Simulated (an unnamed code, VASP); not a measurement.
# Two plane-wave programs on Al2Ru

```
Al Ru
1.0
     0.03489    4.04684    4.38508
     2.36269    0.02057    4.38508
     2.39758    4.06740    0.00000
Al Ru
4 2
Direct
  0.08047 0.42039 0.07672
  0.42039 0.08047 0.42242
  0.16953 0.82961 0.17328
  0.82961 0.16953 0.82758
  0.74977 0.74977 0.75023
  0.50023 0.50023 0.49977
```

Change from the starting cell: strain along c alone, the other axes held, atoms relaxed: +2.0 %.

Alike in both runs: functional PBEsol; k mesh 10 × 10 × 10; occupations gaussian, width 0.01 eV; no spin polarisation.

The unnamed code relaxed the structure, and its values are those at the end. VASP's run is a single point on that final structure, the one shown.

|  | VASP | unnamed code |
| --- | --- | --- |
| version | VASP 6.6.1 | unnamed code |
| potentials or method | VASP PAW PBE potentials, release 64 (Al, Ru_pv) | scalar-relativistic, plane waves, PAW |
| plane-wave cutoff (eV) | 520 | 420 |
| valence electrons in the cell | 40 | 44 |

VASP gave:

| Quantity | Value |
| --- | --- |
| gap on the k mesh at the Fermi level (eV) | 0.09 |
| least direct gap on the mesh (eV) | 1.16 |
| pressure (GPa) | -3.0 |

**Question.** Estimate the unnamed code's values.

**Answer.** gap on the k mesh at the Fermi level (eV): 0.09; least direct gap on the mesh (eV): 1.16; pressure (GPa): -3.1.

VASP's potentials were made for PBE, not for PBEsol. VASP's potentials hold 40 valence electrons a cell and the unnamed code's 44, so a difference there can come from the potentials and not from the codes. The unnamed code's warnings: stress scf threshold loose.

Cost of the runs:

|  | unnamed code | VASP |
| --- | --- | --- |
| wall time | 162 s | not given |
| run on | 1 thread | 2 cores (one MPI rank each) |
| processor | Arm Neoverse V2 | AMD EPYC 7R43 (Zen 3) |
| launch command | `dft run input.yaml --threads 1 --pin off --max-ram 2560MiB --backend cpu --events-out ev --progress --plain --runs-dir out` | `mpirun -np 2 vasp_std > vasp.out` |

Each time is that of a single run on a shared host, so it is rough. The unnamed code's time covers its whole relaxation, of 6 steps. The unnamed code was a development build. These times show the scale of the cost.
